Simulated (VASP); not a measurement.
Write the native input for VASP 6.6.1 that does the following.

```
Task                   : single point
Functional             : PBE
Potentials or basis    : VASP PAW PBE potentials, release 64 (Zr_sv, O)
Cutoff                 : 600 eV
k mesh                 : 6 × 6 × 4
Occupations            : fermi-dirac, width 0.01 eV
Spin                   : no spin polarisation
Dipole correction      : no
Further INCAR settings : ALGO = Normal; EDIFF = 1e-06; NBANDS = 33
```

The structure of ZrO2 lies in POSCAR:

```
ZrO2
1.0
    3.6208091386      0.0000000000      0.0000000000
    0.0000000000      3.6208091386      0.0000000000
    0.0000000000      0.0000000000      5.2841687464
Zr O
2 4
Direct
    0.0000000000      0.0000000000      0.0000000000
    0.5000000002      0.5000000002      0.5000000003
    0.0000000000      0.5000000002      0.3066943069
    0.0000000000      0.5000000002      0.8066943073
    0.5000000002      0.0000000000      0.6933056938
    0.5000000002      0.0000000000      0.1933056934
```

The input as run:

INCAR

```
SYSTEM = ZrO2
  ALGO = Normal
  EDIFF = 1E-6
  ENCUT = 600
  GGA = PE
  GGA_COMPAT = .FALSE.
  ISIF = 2
  ISMEAR = -1
  LASPH = .TRUE.
  LCHARG = .FALSE.
  LREAL = .FALSE.
  LWAVE = .FALSE.
  NBANDS = 33
  NELM = 120
  PREC = Accurate
  SIGMA = 0.01
```

KPOINTS

```
k-points
0
G
  6 6 4
  0 0 0
```

Potentials or basis: VASP PAW PBE potentials, release 64 (Zr_sv, O).

Command:

```sh
$ cat potpaw_PBE.64/Zr_sv/POTCAR potpaw_PBE.64/O/POTCAR > POTCAR
$ mpirun -np 1 vasp_std > vasp.out
```

Results of the run:

```yaml
Pressure: -0.1 GPa
Largest_force: 0.003 eV/Å
Band_gap_on_the_k_mesh: 4.05 eV (least direct gap 4.12 eV)
```

It took 57 s on 1 thread of AMD EPYC 7R13 Processor (Zen 3), with other jobs on the host, peak memory 0.18 GiB.
